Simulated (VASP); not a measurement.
# Sc: single point with PBEsol+D3(BJ)

System: Sc, a slab with vacuum.

```xyz
3
Lattice="1.6086 2.7861 0.0000 -3.2171 0.0000 0.0000 0.0000 0.0000 25.0477" Properties=species:S:1:pos:R:3 pbc="T T T"
Sc   -1.6086    0.9287    7.0000
Sc    0.0000    1.8574    9.4594
Sc   -1.6086    0.9287   11.9607
```

| Item | Value |
| --- | --- |
| Program | VASP 6.6.1 |
| Task | single point |
| Functional | PBEsol |
| Dispersion | D3(BJ) |
| Potentials or basis | VASP PAW PBE potentials, release 64 (Sc_sv) |
| Cutoff | 400 eV |
| k mesh | 12 × 12 × 1 |
| Occupations | methfessel-paxton, width 0.1 eV |
| Spin | no spin polarisation |
| Dipole correction | yes |
| Further INCAR settings | ALGO = Normal; EDIFF = 1e-06; NBANDS = 24; NELMDL = -8 |

```
Largest force              : 0.097 eV/Å
Band gap on the k mesh     : zero (an odd number of electrons rules out a gap without spin polarisation)
Dispersion energy per atom : -0.277 eV
```

Forces on the atoms (eV/Å):
```
Sc   0.000  0.000 -0.011
Sc   0.000  0.000  0.097
Sc   0.000  0.000 -0.086
```

Levels at points of the mesh, in eV from the Fermi level:
| k point | band 15 | band 16 | band 17 | band 18 | band 19 | band 20 |
| --- | --- | --- | --- | --- | --- | --- |
| (0.00, 0.00, 0.00) | -2.29 | 0.00 | 0.10 | 0.95 | 1.47 | 1.47 |
| (0.50, 0.00, 0.00) | -1.21 | -0.41 | -0.19 | 0.56 | 0.69 | 1.39 |

Run time: 3 min on 1 thread of Intel(R) Xeon(R) Processor (Emerald Rapids), with other jobs on the host, peak memory 0.3 GiB.

Caveat: the PAW data sets were made with another functional, which shifts forces and pressure a little.
